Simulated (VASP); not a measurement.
# B16P16F (a cell with a defect) in VASP: settings compared, part 2 of 2

VASP 6.6.1. Earlier steps stand in the parts before.

## Step 3: Single point, PBE

File INCAR:

```
SYSTEM = B16P16F
PREC = Accurate
ENCUT = 520
EDIFF = 1E-6
ISMEAR = -1
SIGMA = 0.01
LREAL = Auto
LASPH = .TRUE.
NELM = 120
ALGO = Normal
ISIF = 2
LWAVE = .FALSE.
LCHARG = .FALSE.
GGA = PE
NBANDS = 90
NELECT = 136.0
GGA_COMPAT = .FALSE.
```

File KPOINTS:

```
Automatic mesh
0
Gamma
  1 1 1
  0.25 0.25 0.25
```

File POSCAR:

```
B16P16F
1.0
   -4.5480984000      4.5480984000     -4.5480984000
    4.5480984000      4.5480984000      4.5480984000
    4.5480984000     -4.5480984000     -4.5480984000
B P F
16 16 1
Direct
   -0.0028968151     -0.0002668148     -0.0004136894
   -0.0029026417      0.2528615036      0.7464505385
    0.0019246505      0.5021390918      0.5019932067
    0.0019271791      0.7552736766      0.2488635690
    0.2502322729     -0.0002698930      0.7464522975
    0.2463801135      0.2490098939      0.4981461043
    0.2404545601      0.5021503053      0.2488655479
    0.2463771452      0.7514263544     -0.0042691469
    0.4995111803      0.0045609172      0.5020002426
    0.4995160175      0.2430820318      0.2488673068
    0.4995110704      0.5021465675     -0.0101856855
    0.4995110704      0.7552720275      0.7512788202
    0.7526446657      0.0045600377      0.2488643386
    0.7487934958      0.2490098939     -0.0042690369
    0.7526414776      0.5021397514      0.7512789301
    0.7585769252      0.7612100037      0.5079273351
    0.0052336159      0.0078652652      0.7545887749
   -0.0004881161      0.2521418622      0.4988643166
   -0.0062081990      0.5021404110      0.2488643386
   -0.0004904247      0.7521419282     -0.0011369587
    0.2495114222      0.0021432034      0.4988658557
    0.2417031039      0.2443346432      0.2488693956
    0.2416932096      0.5021452482     -0.0089506639
    0.2495095533      0.7521408288      0.7488638548
    0.4995105207     -0.0035735814      0.2488675267
    0.4995132691      0.2443309054     -0.0089506639
    0.4995086518      0.5021371130      0.7431460806
    0.4995115101      0.7599626692      0.5066837384
    0.7495137968      0.0021430935     -0.0011337705
    0.7495097292      0.2521418622      0.7488650641
    0.7573264026      0.5021414005      0.5066808801
    0.7573353074      0.7599676164      0.2488703850
    0.4995198653      0.5021672354      0.2488619200
```

Potentials or basis: VASP PAW PBE potentials, release 64 (B, P, F).

Started as:

```bash
$ cat potpaw_PBE.64/B/POTCAR potpaw_PBE.64/P/POTCAR potpaw_PBE.64/F/POTCAR > POTCAR
$ mpirun -np 1 vasp_std > vasp.out
```

It used 87 s of CPU time on 1 thread of Intel(R) Xeon(R) Processor (Emerald Rapids), with other jobs on the host.

The run converged. Its results:

* Free energy: -196.2193 eV
* Largest force: 0.009 eV/Å

Forces in eV/Å, atoms in the order of the input:
```
B    0.001  0.001 -0.002
B    0.001  0.001 -0.003
B    0.001 -0.002  0.002
B    0.002 -0.003  0.001
B    0.003  0.000 -0.001
B   -0.001  0.002  0.000
B    0.000 -0.001 -0.001
B   -0.001 -0.001 -0.004
B   -0.003 -0.001 -0.002
B    0.001  0.000  0.001
B   -0.001  0.000  0.000
B   -0.002  0.001  0.001
B   -0.001 -0.003 -0.001
B    0.003 -0.001  0.000
B   -0.001  0.000  0.002
B    0.000 -0.001 -0.001
P    0.000  0.002  0.001
P    0.000  0.000  0.002
P   -0.002  0.003  0.001
P    0.000  0.000  0.002
P    0.000  0.000  0.002
P    0.000 -0.008 -0.001
P    0.001 -0.001  0.007
P    0.000  0.001  0.002
P   -0.003 -0.001 -0.001
P   -0.008  0.000 -0.002
P    0.001  0.001  0.000
P    0.008  0.000 -0.002
P    0.000  0.000  0.002
P    0.000  0.001  0.002
P    0.000  0.000 -0.008
P    0.001  0.006 -0.002
F    0.000  0.002  0.003
```

Levels at points of the mesh, in eV from the Fermi level:
```tsv
k point	band 66	band 67	band 68	band 69	band 70	band 71
(0.25, 0.25, 0.25)	-0.30	-0.30	-0.30	2.79	2.79	2.79
```

Caveat: the k points lie up to 0.98 Å⁻¹ apart, too coarse for converged energies, forces and pressures; the cell carries a net charge on a neutralising background, which shifts energy and pressure; the cell is charged against a uniform background, so pressure and absolute levels hang on convention.

## Step 4: Single point, r2SCAN

File POSCAR:

```
B16P16F
1.0
   -4.5480984000      4.5480984000     -4.5480984000
    4.5480984000      4.5480984000      4.5480984000
    4.5480984000     -4.5480984000     -4.5480984000
B P F
16 16 1
Direct
    0.0019125800      0.0036146100      0.0005255500
   -0.0028756300      0.2480868300      0.7512732600
   -0.0028874200      0.5012030000      0.4981313300
    0.0018963100      0.7504577800      0.2536591100
    0.2463731600     -0.0002700100      0.7473932500
    0.2502621900      0.2480849300      0.4981436400
    0.2463798500      0.4973443000      0.2497894100
    0.2403830100      0.7504836100      0.0005404400
    0.4995065200      0.0036146500      0.5029193500
    0.4995057700      0.2528676400      0.2536608100
    0.4995157500      0.4913394200      0.0005289600
    0.4995139400      0.7504745800      0.7413883400
    0.7586762900      0.0096262100      0.2596874400
    0.7526411600      0.2528666100      0.0005189200
    0.7487817300      0.4973502000      0.7474055100
    0.7526397600      0.7504613300      0.5029146000
   -0.0004950500      0.0004668700      0.7505169200
    0.0052849300      0.2562336600      0.5062987800
   -0.0004933600      0.5004627600      0.2505198000
   -0.0062444500      0.7504712300      0.0005283400
    0.2494979800      0.0004603100      0.5005226200
    0.2495132800      0.2504796100      0.2505283300
    0.2417504400      0.4927128400      0.0005278100
    0.2417345900      0.7504662100      0.7427555700
    0.4995446900      0.0082696500      0.2583163200
    0.4994953500      0.2447018800      0.0005155800
    0.4995192700      0.4927077300      0.7427645400
    0.4995011200      0.7504683100      0.4947655400
    0.7572981200      0.0082608600      0.0005372400
    0.7495123400      0.2504791100      0.7505249400
    0.7495040000      0.5004663700      0.5005287300
    0.7572685200      0.7504363200      0.2582847000
    0.4995498500      0.7505162600      0.0005413400
```

File INCAR.step1:

```
  PREC = Accurate
  ENCUT = 580
  ISMEAR = -1
  SIGMA = 0.01
  LREAL = Auto
  LASPH = True
  NELM = 120
  NBANDS = 90
  NELECT = 136.0
  GGA = PE
  ALGO = Normal
  EDIFF = 1E-5
  LWAVE = True
  LCHARG = False
  GGA_COMPAT = False
```

File INCAR.step2:

```
  PREC = Accurate
  ENCUT = 580
  EDIFF = 1E-6
  ISMEAR = -1
  SIGMA = 0.01
  LREAL = Auto
  LASPH = True
  NELM = 120
  ALGO = Normal
  ISIF = 2
  LWAVE = False
  LCHARG = False
  METAGGA = R2SCAN
  LMIXTAU = True
  NBANDS = 90
  NELECT = 136.0
  ISTART = 1
  GGA_COMPAT = False
```

KPOINTS is that of step 3.

Started as:

```bash
$ cat potpaw_PBE.64/B/POTCAR potpaw_PBE.64/P/POTCAR potpaw_PBE.64/F/POTCAR > POTCAR
$ cp INCAR.step1 INCAR
$ mpirun -np 1 vasp_std > vasp.out
$ cp INCAR.step2 INCAR
$ mpirun -np 1 vasp_std > vasp.out
```

Wall time 6.4 min (1 thread of Intel Xeon 8481C, shared host); peak memory 0.65 GiB.

The run converged. Its results:

```
Free energy   : -267.5413 eV
Largest force : 0.032 eV/Å
```

Forces in eV/Å, atoms in the order of the input:
```
B    0.013 -0.014  0.013
B    0.013  0.013 -0.012
B    0.014  0.013 -0.013
B    0.013 -0.013  0.014
B   -0.011 -0.014 -0.013
B    0.013  0.011 -0.012
B   -0.011  0.013  0.014
B    0.019 -0.016  0.016
B   -0.013  0.012  0.012
B   -0.013 -0.012 -0.012
B   -0.018 -0.020 -0.017
B   -0.017  0.017  0.018
B    0.017  0.016 -0.017
B   -0.011 -0.014 -0.012
B    0.013 -0.014  0.014
B   -0.011  0.011  0.014
P   -0.006  0.003 -0.003
P   -0.007 -0.007  0.008
P   -0.006  0.002 -0.003
P   -0.006  0.009 -0.007
P   -0.006  0.004 -0.003
P   -0.007  0.002 -0.003
P    0.004  0.005  0.001
P    0.004 -0.001 -0.006
P   -0.004 -0.004  0.002
P    0.009  0.008  0.008
P    0.012  0.000  0.001
P    0.009 -0.007 -0.007
P    0.002 -0.010  0.002
P   -0.007  0.002 -0.003
P   -0.007  0.004 -0.003
P    0.007  0.002  0.010
F   -0.002  0.000 -0.001
```

Levels at points of the mesh, in eV from the Fermi level:
| k point | band 64 | band 65 | band 66 | band 67 | band 68 | band 69 | band 70 | band 71 | band 72 | band 73 |
| --- | --- | --- | --- | --- | --- | --- | --- | --- | --- | --- |
| (0.25, 0.25, 0.25) | -0.77 | -0.77 | -0.29 | -0.29 | -0.29 | 3.13 | 3.13 | 3.13 | 3.14 | 3.14 |

Caveat: the k points lie up to 0.98 Å⁻¹ apart, too coarse for converged energies, forces and pressures; the cell carries a net charge on a neutralising background, which shifts energy and pressure; the cell is charged against a uniform background, so pressure and absolute levels hang on convention; the PAW data sets were made with another functional, which shifts forces and pressure a little.
